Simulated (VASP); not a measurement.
## Cd15Te16 (a cell with a defect): single point with LDA

The system is Cd15Te16 (a cell with a defect).

```
Cd Te
1.0
    -6.55625    6.55625   -6.55625
     6.55625    6.55625    6.55625
     6.55625   -6.55625   -6.55625
Cd Te
15 16
Direct
  0.25131 0.48476 0.25200
  0.99768 0.23117 0.74479
  0.99760 0.49497 0.49830
  0.99766 0.74142 0.23444
  0.23371 0.99499 0.74470
  0.25125 0.24866 0.48806
  0.23374 0.74142 0.99835
  0.49766 0.99507 0.49834
  0.48737 0.24867 0.25196
  0.49764 0.49499 0.99829
  0.50794 0.75900 0.76228
  0.74402 0.99499 0.23441
  0.74406 0.23116 0.99838
  0.76154 0.50533 0.76222
  0.76156 0.75900 0.50864
  0.99766 0.99505 0.77279
  0.99762 0.24291 0.49664
  0.99768 0.49335 0.24626
  0.99764 0.76945 0.99833
  0.24556 0.99504 0.49664
  0.22323 0.22061 0.22393
  0.24559 0.49336 0.99838
  0.24800 0.74709 0.75042
  0.49595 0.99504 0.24624
  0.49593 0.24291 0.99832
  0.49935 0.49677 0.74794
  0.49936 0.74468 0.50007
  0.77210 0.99506 0.99836
  0.74975 0.24545 0.75046
  0.74726 0.49677 0.50004
  0.74973 0.74710 0.24871
```

```yaml
Program: VASP 6.6.1
Task: single point
Functional: LDA
Potentials_or_basis: VASP PAW LDA potentials, release 64 (Cd, Te)
Cutoff: 400 eV
k_mesh: 1 × 1 × 1, shifted
Occupations: fermi-dirac, width 0.01 eV
Spin: no spin polarisation
Dipole_correction: no
Charge: -2
Further_INCAR_settings: LREAL = Auto; ALGO = Normal; EDIFF = 1e-06; NBANDS = 159; NELECT = 278.0
```

| Item | Value |
| --- | --- |
| Largest force | 0.264 eV/Å |

Forces on the atoms (eV/Å):
```
Cd  -0.006 -0.006  0.021
Cd   0.023 -0.006 -0.008
Cd   0.001  0.000  0.000
Cd   0.024  0.010  0.009
Cd   0.008 -0.007 -0.022
Cd  -0.006 -0.021  0.007
Cd   0.009  0.024  0.008
Cd   0.001  0.000 -0.001
Cd  -0.021 -0.007  0.007
Cd   0.001  0.000  0.000
Cd  -0.022  0.007 -0.009
Cd  -0.006  0.008 -0.023
Cd  -0.006  0.022 -0.008
Cd   0.009  0.009  0.022
Cd   0.007 -0.021 -0.009
Te  -0.154  0.150  0.153
Te  -0.001  0.016  0.017
Te  -0.003 -0.019 -0.015
Te  -0.154 -0.152 -0.150
Te  -0.018  0.017  0.006
Te   0.149  0.149 -0.150
Te  -0.016 -0.002 -0.017
Te   0.006 -0.021  0.015
Te   0.016 -0.015  0.006
Te   0.015 -0.003  0.014
Te   0.009  0.001 -0.014
Te   0.017  0.016 -0.004
Te   0.147 -0.151  0.151
Te  -0.016 -0.014 -0.003
Te   0.007  0.012 -0.015
Te  -0.022  0.000  0.013
```

Levels at points of the mesh, in eV from the Fermi level:
| k point | band 135 | band 136 | band 137 | band 138 | band 139 | band 140 | band 141 | band 142 | band 143 | band 144 |
| --- | --- | --- | --- | --- | --- | --- | --- | --- | --- | --- |
| (0.25, 0.25, 0.25) | -0.49 | -0.49 | -0.28 | -0.28 | -0.28 | 1.66 | 1.66 | 1.66 | 1.89 | 2.45 |

Wall time 7.3 min on 1 thread of Oxide Virtual Turin-like Processor, with other jobs on the host, peak memory 0.69 GiB.

Caveat: the k points lie up to 0.68 Å⁻¹ apart; the cell carries a net charge on a neutralising background, which shifts energy and pressure; the cell is charged against a uniform background, so pressure and absolute levels hang on convention; spin-orbit coupling is left out, which moves the levels of the heavy elements.
